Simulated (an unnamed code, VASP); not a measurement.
## One calculation of Cd4SeS3, two programs

```
Cd Se S
1.0
     5.99197    0.00000    0.00000
     0.00000    5.99197    0.00000
     0.00000    0.00000    5.99197
Cd Se S
4 1 3
Direct
  0.24427 0.75573 0.24427
  0.24427 0.24427 0.75573
  0.75573 0.75573 0.75573
  0.75573 0.24427 0.24427
  0.50000 0.50000 0.50000
  0.50000 0.00000 0.00000
  0.00000 0.00000 0.50000
  0.00000 0.50000 0.00000
```

Alike in both runs: functional PBE; k mesh 6 × 6 × 6; occupations gaussian, width 0.02 eV; no spin polarisation.

The unnamed code relaxed the structure, and its values are those at the end. VASP's run is a single point on that final structure, the one shown.

|  | VASP | unnamed code |
| --- | --- | --- |
| version | VASP 6.6.1 | unnamed code |
| potentials or method | VASP PAW PBE potentials, release 64 (Cd, Se, S) | scalar-relativistic, plane waves, PAW |
| plane-wave cutoff (eV) | 520 | 420 |
| valence electrons in the cell | 72 | 114 |

VASP gave:

| Property | Result |
| --- | --- |
| gap on the k mesh at the Fermi level (eV) | 0.88 |
| least direct gap on the mesh (eV) | 0.88 |
| pressure (GPa) | 0.3 |
| rms of the force components (eV/Å) | 0.007 |

Problem. What did the unnamed code give for the same quantities?

Solution. gap on the k mesh at the Fermi level (eV): 0.87; least direct gap on the mesh (eV): 0.87; pressure (GPa): 0.0; rms of the force components (eV/Å): 0.007.

VASP's potentials hold 72 valence electrons a cell and the unnamed code's 114, so a difference there can come from the potentials and not from the codes.

Run times:

- unnamed code: 19 s of wall time on 4 threads of an Arm Neoverse V1, started by `dft run input.yaml --threads 4 --pin off --max-ram 8192MiB --backend cpu --events-out ev --progress --plain --runs-dir out`.

Each time is that of a single run on a shared host, so it is rough. The unnamed code's time covers its whole relaxation, of 2 steps. The unnamed code was a development build.
